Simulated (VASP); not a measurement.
A run of VASP 6.6.1 is set up as follows.

Contents of POSCAR:

```
Pb2O
1.0
    5.5188172500      0.0000000000      0.0000000000
    0.0000000000      5.5188172500      0.0000000000
    0.0000000000      0.0000000000      5.5188172500
Pb O
4 2
Direct
    0.2500000000      0.2500000000      0.2500000000
    0.7500000000      0.7500000000      0.2500000000
    0.2500000000      0.7500000000      0.7500000000
    0.7500000000      0.2500000000      0.7500000000
    0.0000000000      0.0000000000      0.0000000000
    0.5000000000      0.5000000000      0.5000000000
```

INCAR.step1

```
  PREC = Accurate
  ENCUT = 580
  ISMEAR = -1
  SIGMA = 0.1
  LREAL = False
  LASPH = True
  NELM = 120
  GGA = PE
  ALGO = Normal
  EDIFF = 1E-5
  LWAVE = True
  LCHARG = False
  GGA_COMPAT = False
  IBRION = 2
  EDIFFG = -0.01
  NELMIN = 4
  NSW = 100
  KPAR = 4
```

File INCAR.step2:

```
  PREC = Accurate
  ENCUT = 580
  EDIFF = 1E-7
  ISMEAR = -1
  SIGMA = 0.1
  LREAL = False
  LASPH = True
  NELM = 120
  ALGO = Normal
  ISIF = 2
  LWAVE = False
  LCHARG = False
  METAGGA = R2SCAN
  LMIXTAU = True
  IBRION = 2
  NSW = 50
  EDIFFG = -0.01
  ISTART = 1
  GGA_COMPAT = False
  NELMIN = 4
  KPAR = 4
```

Contents of KPOINTS:

```
Automatic mesh
0
Gamma
  6 6 6
```

Potentials or basis: VASP PAW PBE potentials, release 64 (Pb_d, O).

Run with:

```sh
$ cat potpaw_PBE.64/Pb_d/POTCAR potpaw_PBE.64/O/POTCAR > POTCAR
$ cp INCAR.step1 INCAR
$ mpirun -np 4 vasp_std > vasp.out
$ cp INCAR.step2 INCAR
$ mpirun -np 4 vasp_std > vasp.out
```

Task: Predict the band gap on the k mesh.

Result: Zero (bands 34 and 35 overlap by 0.87 eV).

Final structure:
```
Pb O
1.0
     5.51882    0.00000    0.00000
     0.00000    5.51882    0.00000
     0.00000    0.00000    5.51882
Pb O
4 2
Direct
  0.25000 0.25000 0.25000
  0.75000 0.75000 0.25000
  0.25000 0.75000 0.75000
  0.75000 0.25000 0.75000
  0.00000 0.00000 0.00000
  0.50000 0.50000 0.50000
```

Caveat: the relaxation stopped at its first step, so nothing moved; spin-orbit coupling is left out, which moves the levels of the heavy elements.

The r2SCAN relaxation behind this (6 atoms in its input) took 2.8 min of wall time on 4 MPI ranks of Intel Xeon Platinum 8488C (Sapphire Rapids). The host was shared with other jobs.
